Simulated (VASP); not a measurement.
# TeAs (Fm-3m) in VASP: notebook

TeAs is run at these levels: LDA; tasks: relaxation of cell and atoms, single point.

Program: VASP 6.6.1. These are calculated values, not measurements. Logs are shortened: lines on timing, memory, paths and dates and some standing lists are left out, and cuts for length are marked.

### 1 The cell of the first run

Symmetry: Fm-3m, No. 225, cubic system. Conventional cell: a = 5.851 Å, b = 5.851 Å, c = 5.851 Å, α = 90.00°, β = 90.00°, γ = 90.00°. Within 3.9 Å of Te (site symmetry m-3m) lie 6 As at 2.93 Å. As (site symmetry m-3m) has 6 Te at 2.93 Å within 3.9 Å.

### 2 Relaxation of cell and atoms, LDA

File INCAR:

```
SYSTEM = TeAs
  PREC = Accurate
  ENCUT = 500
  EDIFF = 1E-7
  ISMEAR = 0
  SIGMA = 0.1
  LREAL = .False.
  LASPH = .True.
  NELM = 120
  ALGO = Normal
  ISIF = 3
  LWAVE = .False.
  LCHARG = .False.
  GGA = CA
  IBRION = 2
  NSW = 70
  EDIFFG = -0.005
  GGA_COMPAT = .False.
  NELMIN = 4
```

File KPOINTS:

```
regular mesh
0
Gamma
  12 12 12
  0 0 0
```

File POSCAR:

```
TeAs
1.0
    0.0000000000      2.9256021262      2.9256021262
    2.9256021262      0.0000000000      2.9256021262
    2.9256021262      2.9256021262      0.0000000000
Te As
1 1
Direct
    0.5000000000      0.5000000000      0.5000000000
    0.0000000000      0.0000000000      0.0000000000
```

Potentials or basis: VASP PAW LDA potentials, release 64 (Te, As).

Run with:

```bash
$ cat potpaw_LDA.64/Te/POTCAR potpaw_LDA.64/As/POTCAR > POTCAR
$ mpirun -np 1 vasp_std > vasp.out
```

OUTCAR:

```text
SYSTEM = TeAs
   PREC = Accurate
   ENCUT = 500
   EDIFF = 1E-7
   ISMEAR = 0
   LREAL = .False.
   LASPH = .True.
   NELM = 120
   ISIF = 3
   GGA = CA
   IBRION = 2
   NSW = 70
   EDIFFG = -0.005
   NELMIN = 4

 ion  position               nearest neighbor table
   1  0.500  0.500  0.500-   2 2.93   2 2.93   2 2.93   2 2.93   2 2.93   2 2.93
   2  0.000  0.000  0.000-   1 2.93   1 2.93   1 2.93   1 2.93   1 2.93   1 2.93

  LATTYP: Found a face centered cubic cell.
 ALAT       =     5.8512042524

  Lattice vectors:

 A1 = (   0.0000000000,   2.9256021262,   2.9256021262)
 A2 = (   2.9256021262,   0.0000000000,   2.9256021262)
 A3 = (   2.9256021262,   2.9256021262,   0.0000000000)

Analysis of symmetry for initial positions (statically):
=====================================================================
 Subroutine PRICEL returns:
 Original cell was already a primitive cell.

 Routine SETGRP: Setting up the symmetry group for a
 face centered cubic supercell.

 Subroutine GETGRP returns: Found 48 space group operations
 (whereof 48 operations were pure point group operations)
 out of a pool of 48 trial point group operations.

The static configuration has the point symmetry O_h .

Analysis of symmetry for dynamics (positions and initial velocities):
=====================================================================
 Subroutine PRICEL returns:
 Original cell was already a primitive cell.

 Routine SETGRP: Setting up the symmetry group for a
 face centered cubic supercell.

 Subroutine GETGRP returns: Found 48 space group operations
 (whereof 48 operations were pure point group operations)
 out of a pool of 48 trial point group operations.

The dynamic configuration has the point symmetry O_h .

 Subroutine INISYM returns: Found 48 space group operations
 (whereof 48 operations are pure point group operations),
 and found     1 'primitive' translations

----------------------------------------------------------------------------------------

                                     Primitive cell

  volume of cell :      50.0813

  direct lattice vectors                    reciprocal lattice vectors
     0.000000000  2.925602126  2.925602126    -0.170904989  0.170904989  0.170904989
     2.925602126  0.000000000  2.925602126     0.170904989 -0.170904989  0.170904989
     2.925602126  2.925602126  0.000000000     0.170904989  0.170904989 -0.170904989

  length of vectors
     4.137426205  4.137426205  4.137426205     0.296016125  0.296016125  0.296016125

  position of ions in fractional coordinates (direct lattice)
     0.500000000  0.500000000  0.500000000
     0.000000000  0.000000000  0.000000000

  ion indices of the primitive-cell ions
   primitive index   ion index
                 1           1
                 2           2

----------------------------------------------------------------------------------------

 KPOINTS: regular mesh

Automatic generation of k-mesh.
 Grid dimensions read from file:
 generate k-points for:   12   12   12

 Generating k-lattice:

  Cartesian coordinates                     Fractional coordinates (reciprocal lattice)
    -0.014242082  0.014242082  0.014242082     0.083333333  0.000000000  0.000000000
     0.014242082 -0.014242082  0.014242082     0.000000000  0.083333333  0.000000000
     0.014242082  0.014242082 -0.014242082     0.000000000  0.000000000  0.083333333

  Length of vectors
     0.024668010  0.024668010  0.024668010

  Shift w.r.t. Gamma in fractional coordinates (k-lattice)
     0.000000000  0.000000000  0.000000000

 Subroutine IBZKPT returns following result:
 ===========================================

 Found     72 irreducible k-points:

 Following reciprocal coordinates:
            Coordinates               Weight
  0.000000  0.000000  0.000000      1.000000
  0.083333  0.000000  0.000000      8.000000
  0.166667  0.000000  0.000000      8.000000
  0.250000  0.000000  0.000000      8.000000
  0.333333  0.000000  0.000000      8.000000
  0.416667  0.000000  0.000000      8.000000
[... 16 lines left out ...]
  0.500000  0.166667  0.000000     24.000000
 -0.416667  0.166667  0.000000     24.000000
 [... further k-points ...]
   k-points           NKPTS =     72   k-points in BZ     NKDIM =     72   number of bands    NBANDS=      9
   number of dos      NEDOS =    301   number of ions     NIONS =      2
   total plane-waves  NPLWV =  27000
   dimension x,y,z NGX =    30 NGY =   30 NGZ =   30
   dimension x,y,z NGXF=    60 NGYF=   60 NGZF=   60
   ions per type =               1   1
   NGX,Y,Z   is equivalent  to a cutoff of  12.05, 12.05, 12.05 a.u.
   NGXF,Y,Z  is equivalent  to a cutoff of  24.11, 24.11, 24.11 a.u.
 SYSTEM =  TeAs
   PREC   = accura    normal or accurate (medium, high low for compatibility)
   ISTART =      0    job   : 0-new  1-cont  2-samecut
   ICHARG =      2    charge: 1-file 2-atom 10-const
   ISPIN  =      1    spin polarized calculation?
   LNONCOLLINEAR =      F non collinear calculations
   LSORBIT =      F    spin-orbit coupling
   LASPH  =      T    aspherical Exc in radial PAW
   ENCUT  =  500.0 eV  36.75 Ry    6.06 a.u.   7.54  7.54  7.54*2*pi/ulx,y,z
   NELM   =    120;   NELMIN=  4; NELMDL= -5     # of ELM steps
   EDIFF  = 0.1E-06   stopping-criterion for ELM
   LREAL  =      F    real-space projection
   EDIFFG = -.5E-02   stopping-criterion for IOM
   NSW    =     70    number of steps for IOM
   IBRION =      2    ionic relax: 0-MD 1-quasi-New 2-CG
   NFREE  =      1    steps in history (QN), initial steepest desc. (CG)
   ISIF   =      3    stress and relaxation
   ISYM   =      2    0-nonsym 1-usesym 2-fastsym
   POTIM  = 0.5000    time-step for ionic-motion
   TEBEG  =    0.0;   TEEND  =   0.0 temperature during run
   PSTRESS=    0.0 pullay stress
   NELECT =      11.0000    total number of electrons
   NUPDOWN=      -1.0000    fix difference up-down
   EMIN   =  10.00;   EMAX   =-10.00  energy-range for DOS
   EFERMI =   0.00;   METHOD = LEGACY
   ISMEAR =     0;   SIGMA  =   0.10  broadening in eV -4-tet -1-fermi 0-gaus
   EFERMI_NEDOS =   21; number of points for ismear=-14 and -15
   IALGO  =     38    algorithm
   IMIX   =      4    mixing-type and parameters
     AMIX     =   0.40;   BMIX     =  1.00
     AMIX_MAG =   1.60;   BMIX_MAG =  1.00
  volume/ion in A,a.u.               =      25.04       168.98
  Fermi-wavevector in a.u.,A,eV,Ry     =   0.987750  1.866577 13.274531  0.975650
  Thomas-Fermi vector in A             =   2.119227
   LORBIT       =      0    0 simple, 1 ext, 2 COOP (PROOUT), +10 PAW based schemes
   GGA     = CA    functional components
   LHFCALC =     F    Hartree Fock is set to
   AEXX    =    0.0000 exact exchange contribution
   IVDW    =     0    specifies the selected vdW correction
   LEPSILON=     F    determine dielectric tensor
   LRPA    =     F    only Hartree local field effects (RPA)
 conjugate gradient relaxation of ions
 non-spin polarized calculation
 Gauss-broadening in eV      SIGMA  =   0.10
  energy-cutoff  :      500.00
  volume of cell :       50.08
 maximum number of plane-waves:      1303
   NGX = 15   NGY = 15   NGZ = 15

--------------------------------------- Ionic step        1  -------------------------------------------

 number of electron      11.0000000 magnetization

 Free energy of the ion-electron system (eV)
  ---------------------------------------------------
  ext. energy  EPLUGINS =         0.00000000
  ---------------------------------------------------
  free energy    TOTEN  =        -9.06617026 eV

  energy without entropy =       -9.06115030  energy(sigma->0) =       -9.06366028

------------------------ aborting loop because EDIFF is reached ----------------------------------------

  FORCE on cell =-STRESS in cart. coord.  units (eV):
  Direction    XX          YY          ZZ          XY          YZ          ZX
  --------------------------------------------------------------------------------------
  -------------------------------------------------------------------------------------
  Total       -0.3880746     -0.3880746     -0.3880746     -0.0000000     -0.0000000      0.0000000
  in kB      -12.4150950    -12.4150950    -12.4150950     -0.0000000     -0.0000000      0.0000000
  external PRESSURE =     -12.4150950 kB  Pullay stress =       0.0000000 kB
[... 57 lines left out ...]
  energy  without entropy=       -9.0625899451  energy(sigma->0) =       -9.06528799

--------------------------------------- Ionic step        3  -------------------------------------------

 number of electron      11.0000000 magnetization

 Free energy of the ion-electron system (eV)
  ---------------------------------------------------
  ext. energy  EPLUGINS =         0.00000000
  ---------------------------------------------------
  free energy    TOTEN  =        -9.06948397 eV

  energy without entropy =       -9.06427831  energy(sigma->0) =       -9.06688114

 E-fermi :   7.0462     XC(G=0): -10.2188

 val. band max:        7.0140449475   @ k =   0.5000   0.0833   0.0000
 cond. band min:       7.0729257680   @ k =   0.4167   0.1667   0.0833
 fundamental gap:      0.0588808205
 Fermi energy:         7.0461938536

 k-point     1 :       0.0000    0.0000    0.0000
  band No.  band energies     occupation
      1      -7.6281      2.00000
      2       0.2727      2.00000
      3       4.3638      2.00000
      4       4.3638      2.00000
      5       4.3638      2.00000
      6       9.5117      0.00000
      7       9.5117      0.00000
      8       9.5117      0.00000
      9      11.9140      0.00000
[... 265 lines left out ...]
 k-point    24 :      -0.4167    0.1667    0.0000
  band No.  band energies     occupation
      1      -5.0054      2.00000
      2      -4.2502      2.00000
      3       2.5811      2.00000
      4       4.1940      2.00000
      5       4.5352      2.00000
      6       7.1023      0.42759
      7       7.6805      0.00000
      8       9.4924      0.00000
      9      14.0663      0.00000

 [... further k-points ...]

------------------------ aborting loop because EDIFF is reached ----------------------------------------

  FORCE on cell =-STRESS in cart. coord.  units (eV):
  Direction    XX          YY          ZZ          XY          YZ          ZX
  --------------------------------------------------------------------------------------
  -------------------------------------------------------------------------------------
  Total       -0.0004616     -0.0004616     -0.0004616     -0.0000000      0.0000000      0.0000000
  in kB       -0.0150193     -0.0150193     -0.0150193     -0.0000000      0.0000000      0.0000000
  external PRESSURE =      -0.0150193 kB  Pullay stress =       0.0000000 kB
[... 17 lines left out ...]
  FREE ENERGIE OF THE ION-ELECTRON SYSTEM (eV)
  ---------------------------------------------------
  free  energy   TOTEN  =        -9.0694839742 eV

  energy  without entropy=       -9.0642783066  energy(sigma->0) =       -9.06688114

 reached required accuracy - stopping structural energy minimisation
```

Run time: 57 s. Hardware: 1 thread of Intel Xeon 8481C, shared host; peak memory 0.18 GiB.

What came out:

| Item | Value |
| --- | --- |
| Free energy | -9.0695 eV |
| Relaxed volume | 24.62 Å³/atom |
| Relaxed cell | a = 4.114 Å, b = 4.114 Å, c = 4.114 Å, α = 60.00°, β = 60.00°, γ = 60.00° |
| Space group after relaxing (to 0.1 Å) | Fm-3m (No. 225) |
| Energy gained by relaxing | 1.7 meV/atom |
| Ionic steps | 3 |
| Pressure after relaxing | 0.0 GPa |
| Band gap on the k mesh | zero (an odd number of electrons rules out a gap without spin polarisation) |

The path:
```csv
step,energy change (eV),largest force (eV/Å),pressure (GPa),volume (Å³)
1,0.0000,0.0000,-1.24,50.08
2,-0.0018,0.0000,0.88,48.69
3,-0.0033,0.0000,0.00,49.24
```

Final structure:
```yaml
crystal:
  lattice:
    - [0.00000, 2.90912, 2.90912]
    - [2.90912, 0.00000, 2.90912]
    - [2.90912, 2.90912, 0.00000]
  atoms:
    - { symbol: Te, position: [0.50000, 0.50000, 0.50000] }
    - { symbol: As, position: [0.00000, 0.00000, 0.00000] }
```

Levels at points of the mesh, in eV from the Fermi level:
```tsv
k point	band 3	band 4	band 5	band 6	band 7	band 8
(0.00, 0.00, 0.00)	-2.68	-2.68	-2.68	2.47	2.47	2.47
(0.50, 0.00, 0.00)	-1.77	-1.77	-1.31	-1.31	-1.26	-0.50
(0.50, 0.50, 0.00)	-6.85	-4.67	-4.67	1.93	4.36	4.36
```

Caveat: spin-orbit coupling is left out, which moves the levels of the heavy elements; an odd number of electrons without spin polarisation forces a metal; a magnetic or distorted state may lie lower.

### 3 Single point, LDA

This run uses another cell than the first one, of 24.58 Å³/atom.

File INCAR:

```
SYSTEM = TeAs
  PREC = Accurate
  ENCUT = 500
  EDIFF = 1E-6
  ISMEAR = 0
  SIGMA = 0.1
  LREAL = .FALSE.
  LASPH = .TRUE.
  NELM = 120
  ALGO = Normal
  ISIF = 2
  LWAVE = .FALSE.
  LCHARG = .FALSE.
  NBANDS = 12
  GGA_COMPAT = .FALSE.
```

File KPOINTS:

```
Automatic mesh
0
G
  12 12 12
  0 0 0
```

File POSCAR:

```
TeAs
1.0
    0.0000000000      2.9074058491      2.9074058491
    2.9074058491      0.0000000000      2.9074058491
    2.9074058491      2.9074058491      0.0000000000
Te As
1 1
Direct
    0.5000000000      0.5000000000      0.5000000000
    0.0000000000      0.0000000000      0.0000000000
```

Potentials or basis: VASP PAW LDA potentials, release 64 (Te, As).

Run with:

```bash
$ cat potpaw_LDA.64/Te/POTCAR potpaw_LDA.64/As/POTCAR > POTCAR
$ mpirun -np 1 vasp_std > vasp.out
```

Run time: 37 s. Hardware: 1 thread of Intel Xeon 8481C, shared host; peak memory 0.18 GiB.

The run converged. Its results:

| Quantity | Value |
| --- | --- |
| Free energy | -9.0694 eV |
| Pressure | 0.1 GPa |
| Band gap on the k mesh | zero (an odd number of electrons rules out a gap without spin polarisation) |

Levels at points of the mesh, in eV from the Fermi level:
```
           k point  band 1  band 2  band 3  band 4  band 5  band 6  band 7  band 8  band 9  band 10
(0.00, 0.00, 0.00)  -14.69   -6.76   -2.69   -2.69   -2.69    2.47    2.47    2.47    4.86     4.86
(0.50, 0.00, 0.00)  -12.14  -11.58   -1.77   -1.77   -1.31   -1.31   -1.25   -0.50    8.52     8.96
(0.50, 0.50, 0.00)  -12.21   -9.53   -6.86   -4.68   -4.68    1.92    4.37    4.37    6.17     9.32
```

Caveat: spin-orbit coupling is left out, which moves the levels of the heavy elements; an odd number of electrons without spin polarisation forces a metal; a magnetic or distorted state may lie lower.

The gap in the log of VASP goes by the Fermi energy; the results here count the filled bands.